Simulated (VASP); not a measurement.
# Ho2O (P4_2/nmc) in VASP: a series of runs, part 2 of 2

VASP 6.6.1. The steps go on from the part before.

**3. Relaxation of cell and atoms, PBE**

This run uses another cell than the first one, of 24.15 Å³/atom.

INCAR reads:

```
SYSTEM = Ho2O
PREC = Accurate
ENCUT = 600
EDIFF = 1E-7
ISMEAR = 0
SIGMA = 0.1
LREAL = .FALSE.
LASPH = .TRUE.
NELM = 200
ALGO = Normal
ISIF = 3
LWAVE = .FALSE.
LCHARG = .FALSE.
GGA = PE
IBRION = 2
NSW = 100
EDIFFG = -0.01
GGA_COMPAT = .FALSE.
NELMIN = 4
LMAXMIX = 6
```

KPOINTS reads:

```
regular mesh
0
G
  8 8 4
  0 0 0
```

POSCAR reads:

```
Ho2O
1.0
    3.7157478081      0.0000000000      0.0000000000
    0.0000000000      3.7157478081      0.0000000000
    0.0000000000      0.0000000000     10.4962451006
Ho O
4 2
Direct
    0.5000000000      0.0000000000      0.1132161557
    0.5000000000      0.0000000000      0.6132161557
    0.0000000000      0.5000000000      0.3867838443
    0.0000000000      0.5000000000      0.8867838443
    0.0000000000      0.0000000000      0.5000000000
    0.5000000000      0.5000000000      0.0000000000
```

Potentials or basis: VASP PAW PBE potentials, release 64 (Ho_3, O), 4f in core.

Started as:

```sh
$ cat potpaw_PBE.64/Ho_3/POTCAR potpaw_PBE.64/O/POTCAR > POTCAR
$ mpirun -np 1 vasp_std > vasp.out
```

OUTCAR:

```text
SYSTEM = Ho2O
   PREC = Accurate
   ENCUT = 600
   EDIFF = 1E-7
   ISMEAR = 0
   LREAL = .FALSE.
   LASPH = .TRUE.
   NELM = 200
   ISIF = 3
   GGA = PE
   IBRION = 2
   NSW = 100
   EDIFFG = -0.01
   NELMIN = 4

 ion  position               nearest neighbor table
   1  0.500  0.000  0.113-   6 2.21   6 2.21   4 3.54   4 3.54   4 3.54   4 3.54
   2  0.500  0.000  0.613-   5 2.21   5 2.21   3 3.54   3 3.54   3 3.54   3 3.54
   3  0.000  0.500  0.387-   5 2.21   5 2.21   2 3.54   2 3.54   2 3.54   2 3.54
   4  0.000  0.500  0.887-   6 2.21   6 2.21   1 3.54   1 3.54   1 3.54   1 3.54
   5  0.000  0.000  0.500-   2 2.21   3 2.21   3 2.21   2 2.21
   6  0.500  0.500  0.000-   1 2.21   4 2.21   1 2.21   4 2.21

  LATTYP: Found a simple tetragonal cell.
 ALAT       =     3.7157478081
 C/A-ratio  =     2.8248001863

  Lattice vectors:

 A1 = (   3.7157478081,   0.0000000000,   0.0000000000)
 A2 = (   0.0000000000,   3.7157478081,   0.0000000000)
 A3 = (   0.0000000000,   0.0000000000,  10.4962451006)

Analysis of symmetry for initial positions (statically):
=====================================================================
 Subroutine PRICEL returns:
 Original cell was already a primitive cell.

 Routine SETGRP: Setting up the symmetry group for a
 simple tetragonal supercell.

 Subroutine GETGRP returns: Found 16 space group operations
 (whereof  8 operations were pure point group operations)
 out of a pool of 16 trial point group operations.

The static configuration has the point symmetry D_2d.
 The point group associated with its full space group is D_4h.

Analysis of symmetry for dynamics (positions and initial velocities):
=====================================================================
 Subroutine PRICEL returns:
 Original cell was already a primitive cell.

 Routine SETGRP: Setting up the symmetry group for a
 simple tetragonal supercell.

 Subroutine GETGRP returns: Found 16 space group operations
 (whereof  8 operations were pure point group operations)
 out of a pool of 16 trial point group operations.

The dynamic configuration has the point symmetry D_2d.
 The point group associated with its full space group is D_4h.

 Subroutine INISYM returns: Found 16 space group operations
 (whereof  8 operations are pure point group operations),
 and found     1 'primitive' translations

----------------------------------------------------------------------------------------

                                     Primitive cell

  volume of cell :     144.9194

  direct lattice vectors                    reciprocal lattice vectors
     3.715747808  0.000000000  0.000000000     0.269124831  0.000000000  0.000000000
     0.000000000  3.715747808  0.000000000     0.000000000  0.269124831  0.000000000
     0.000000000  0.000000000 10.496245101     0.000000000  0.000000000  0.095272165

  length of vectors
     3.715747808  3.715747808 10.496245101     0.269124831  0.269124831  0.095272165

  position of ions in fractional coordinates (direct lattice)
     0.500000000  0.000000000  0.113216156
     0.500000000  0.000000000  0.613216156
     0.000000000  0.500000000  0.386783844
     0.000000000  0.500000000  0.886783844
     0.000000000  0.000000000  0.500000000
     0.500000000  0.500000000  0.000000000

  ion indices of the primitive-cell ions
   primitive index   ion index
[... 61 lines left out ...]
   number of dos      NEDOS =    301   number of ions     NIONS =      6
   total plane-waves  NPLWV =  75600
   dimension x,y,z NGX =    30 NGY =   30 NGZ =   84
   dimension x,y,z NGXF=    60 NGYF=   60 NGZF=  168
   ions per type =               4   2
   NGX,Y,Z   is equivalent  to a cutoff of  13.42, 13.42, 13.30 a.u.
   NGXF,Y,Z  is equivalent  to a cutoff of  26.84, 26.84, 26.61 a.u.
 SYSTEM =  Ho2O
   PREC   = accura    normal or accurate (medium, high low for compatibility)
   ISTART =      0    job   : 0-new  1-cont  2-samecut
   ICHARG =      2    charge: 1-file 2-atom 10-const
   ISPIN  =      1    spin polarized calculation?
   LNONCOLLINEAR =      F non collinear calculations
   LSORBIT =      F    spin-orbit coupling
   LASPH  =      T    aspherical Exc in radial PAW
   ENCUT  =  600.0 eV  44.10 Ry    6.64 a.u.   7.42  7.42 20.96*2*pi/ulx,y,z
   NELM   =    200;   NELMIN=  4; NELMDL= -5     # of ELM steps
   EDIFF  = 0.1E-06   stopping-criterion for ELM
   LREAL  =      F    real-space projection
   EDIFFG = -.1E-01   stopping-criterion for IOM
   NSW    =    100    number of steps for IOM
   IBRION =      2    ionic relax: 0-MD 1-quasi-New 2-CG
   NFREE  =      1    steps in history (QN), initial steepest desc. (CG)
   ISIF   =      3    stress and relaxation
   ISYM   =      2    0-nonsym 1-usesym 2-fastsym
   POTIM  = 0.5000    time-step for ionic-motion
   TEBEG  =    0.0;   TEEND  =   0.0 temperature during run
   PSTRESS=    0.0 pullay stress
   NELECT =      48.0000    total number of electrons
   NUPDOWN=      -1.0000    fix difference up-down
   EMIN   =  10.00;   EMAX   =-10.00  energy-range for DOS
   EFERMI =   0.00;   METHOD = LEGACY
   ISMEAR =     0;   SIGMA  =   0.10  broadening in eV -4-tet -1-fermi 0-gaus
   EFERMI_NEDOS =   21; number of points for ismear=-14 and -15
   IALGO  =     38    algorithm
   IMIX   =      4    mixing-type and parameters
     AMIX     =   0.40;   BMIX     =  1.00
     AMIX_MAG =   1.60;   BMIX_MAG =  1.00
  volume/ion in A,a.u.               =      24.15       162.99
  Fermi-wavevector in a.u.,A,eV,Ry     =   1.132695  2.140484 17.456257  1.282999
  Thomas-Fermi vector in A             =   2.269397
   LORBIT       =      0    0 simple, 1 ext, 2 COOP (PROOUT), +10 PAW based schemes
   GGA     = PE    functional components
   LHFCALC =     F    Hartree Fock is set to
   AEXX    =    0.0000 exact exchange contribution
   IVDW    =     0    specifies the selected vdW correction
   LEPSILON=     F    determine dielectric tensor
   LRPA    =     F    only Hartree local field effects (RPA)
 conjugate gradient relaxation of ions
 non-spin polarized calculation
 Gauss-broadening in eV      SIGMA  =   0.10
  energy-cutoff  :      600.00
  volume of cell :      144.92
 maximum number of plane-waves:      4884
 NGX is ok and might be reduce to    30
   NGX = 15   NGY = 15   NGZ = 41

--------------------------------------- Ionic step        1  -------------------------------------------

 number of electron      48.0000000 magnetization

 Free energy of the ion-electron system (eV)
  ---------------------------------------------------
  ext. energy  EPLUGINS =         0.00000000
  ---------------------------------------------------
  free energy    TOTEN  =       -39.50381488 eV

  energy without entropy =      -39.49018697  energy(sigma->0) =      -39.49700092

------------------------ aborting loop because EDIFF is reached ----------------------------------------

  FORCE on cell =-STRESS in cart. coord.  units (eV):
  Direction    XX          YY          ZZ          XY          YZ          ZX
  --------------------------------------------------------------------------------------
  -------------------------------------------------------------------------------------
  Total        0.6614735      0.6614735      0.3250591      0.0000000      0.0000000     -0.0000000
  in kB        7.3130178      7.3130178      3.5937387      0.0000000      0.0000000     -0.0000000
  external PRESSURE =       6.0732581 kB  Pullay stress =       0.0000000 kB
[... 187 lines left out ...]
--------------------------------------- Ionic step        6  -------------------------------------------

 number of electron      47.9999999 magnetization

 Free energy of the ion-electron system (eV)
  ---------------------------------------------------
  ext. energy  EPLUGINS =         0.00000000
  ---------------------------------------------------
  free energy    TOTEN  =       -39.51091916 eV

  energy without entropy =      -39.49734937  energy(sigma->0) =      -39.50413427

 E-fermi :   3.1946     XC(G=0):  -9.7154

 val. band max:        3.1828378203   @ k =   0.3750   0.2500   0.0000
 cond. band min:       3.1957994741   @ k =   0.5000   0.5000   0.0000
 fundamental gap:      0.0129616537
 Fermi energy:         3.1945790996

 k-point     1 :       0.0000    0.0000    0.0000
  band No.  band energies     occupation
      1     -21.5921      2.00000
      2     -21.4937      2.00000
      3     -21.0911      2.00000
      4     -21.0911      2.00000
      5     -21.0513      2.00000
      6     -21.0513      2.00000
[... 733 lines left out ...]
     27       4.7064      0.00000
     28       4.7064      0.00000

 [... further k-points ...]

------------------------ aborting loop because EDIFF is reached ----------------------------------------

  FORCE on cell =-STRESS in cart. coord.  units (eV):
  Direction    XX          YY          ZZ          XY          YZ          ZX
  --------------------------------------------------------------------------------------
  -------------------------------------------------------------------------------------
  Total       -0.0119308     -0.0119308      0.0445601      0.0000000      0.0000000      0.0000000
  in kB       -0.1317722     -0.1317722      0.4921529      0.0000000      0.0000000      0.0000000
  external PRESSURE =       0.0762028 kB  Pullay stress =       0.0000000 kB
[... 21 lines left out ...]
  FREE ENERGIE OF THE ION-ELECTRON SYSTEM (eV)
  ---------------------------------------------------
  free  energy   TOTEN  =       -39.5109191595 eV

  energy  without entropy=      -39.4973493745  energy(sigma->0) =      -39.50413427

 reached required accuracy - stopping structural energy minimisation
```

It took 8.8 min on 1 thread of Intel Xeon 6975P-C (Granite Rapids), shared host; peak memory 0.39 GiB.

What came out:

```
Free energy                           : -39.5109 eV
Relaxed volume                        : 24.18 Å³/atom
Relaxed cell                          : a = 3.723 Å, b = 3.723 Å, c = 10.465 Å, α = 90.00°, β = 90.00°, γ = 90.00°
Space group after relaxing (to 0.1 Å) : P4_2/nmc (No. 137)
Energy gained by relaxing             : 1.2 meV/atom
Ionic steps                           : 6
Pressure after relaxing               : 0.0 GPa
Band gap on the k mesh                : zero (bands 24 and 25 overlap by 0.19 eV)
```

The path:
```tsv
step	energy change (eV)	largest force (eV/Å)	pressure (GPa)	volume (Å³)
1	0.0000	0.1999	0.61	144.92
2	-0.0032	0.0122	-0.71	146.85
3	-0.0049	0.0652	-0.24	146.12
4	-0.0064	0.0380	-0.13	145.66
5	-0.0070	0.0091	0.04	144.89
6	-0.0071	0.0017	0.01	145.06
```

Final structure:
```
Ho O
1.0
     3.72322    0.00000    0.00000
     0.00000    3.72322    0.00000
     0.00000    0.00000   10.46453
Ho O
4 2
Cartesian
  1.8616 0.0000 1.2005
  1.8616 0.0000 6.4327
  0.0000 1.8616 4.0318
  0.0000 1.8616 9.2641
  0.0000 0.0000 5.2323
  1.8616 1.8616 0.0000
```

Levels at points of the mesh, in eV from the Fermi level:
```csv
k point,band 20,band 21,band 22,band 23,band 24,band 25,band 26,band 27,band 28
"(0.00, 0.00, 0.00)",-5.38,-3.96,-2.26,-2.11,-0.77,0.76,1.27,1.37,2.70
"(0.50, 0.00, 0.00)",-5.49,-1.52,-1.52,-0.79,-0.79,0.50,0.50,1.75,1.75
"(0.50, 0.50, 0.00)",-4.53,-0.57,-0.57,0.00,0.00,0.27,0.27,0.32,0.32
"(0.00, 0.00, 0.50)",-5.38,-3.42,-3.42,-1.08,-1.08,0.71,0.71,2.51,2.51
"(0.50, 0.00, 0.50)",-5.49,-1.56,-1.56,-0.66,-0.66,0.36,0.36,1.70,1.70
"(0.50, 0.50, 0.50)",-4.53,-0.57,-0.57,0.12,0.12,0.12,0.12,0.32,0.32
```

Caveat: spin-orbit coupling is left out, which moves the levels of the heavy elements; the 4f electrons are frozen in the core, so they carry no moment and show no levels; the run has no spin polarisation. With open d or f shells a metallic result of PBE can be an artefact of self-interaction; +U or a hybrid may open a gap.
